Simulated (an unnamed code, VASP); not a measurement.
Fe in VASP and in the unnamed code

```xyz
2
Lattice="-1.6279 1.6281 1.2424 1.6281 -1.6279 1.2424 3.0526 3.0526 -1.2421" Properties=species:S:1:pos:R:3 pbc="T T T"
Fe    4.6806    1.4247    0.0003
Fe    0.7124    2.3403    0.6213
```

Alike in both runs: task single point; functional RPBE; k mesh 17 × 17 × 8; occupations fermi-dirac, width 0.05 eV; collinear spin.

|  | VASP | unnamed code |
| --- | --- | --- |
| version | VASP 6.6.1 | unnamed code |
| potentials or method | VASP PAW PBE potentials, release 64 (Fe) | plane waves (420 eV) with PAW, scalar-relativistic |
| plane-wave cutoff (eV) | 520 | 420 |
| valence electrons in the cell | 16 | 32 |

```tsv
	VASP	unnamed code	unnamed code less VASP
pressure (GPa)	0.2	0.3	+0.13
traceless stress, the component that is largest in VASP (GPa)	-0.33	-0.30	+0.037
net moment per atom (μB)	2.58	2.58	-0.004
size of the moment on the site where the two differ most (μB)	2.59	2.64	+0.042
```

VASP's potentials were made for PBE, not for RPBE. Site moments also hang on the region over which each program counts them. VASP's potentials hold 16 valence electrons a cell and the unnamed code's 32, so a difference there can come from the potentials and not from the codes.

How long it took:

|  | VASP | unnamed code |
| --- | --- | --- |
| wall time | not given | 24 s |
| run on | 1 core | 2 threads |
| processor | Intel Xeon 8259CL | Arm Neoverse V2 |
| launch command | `mpirun -np 1 vasp_std > vasp.out` | `dft run input.yaml --threads 2 --pin off --max-ram 5120MiB --backend cpu --events-out ev --progress --plain --runs-dir out` |

Each time is that of a single run on a host shared with other jobs, which can slow it. A run may also have computed things that aren't shown. The unnamed code was a development build. These times show the scale of the cost.
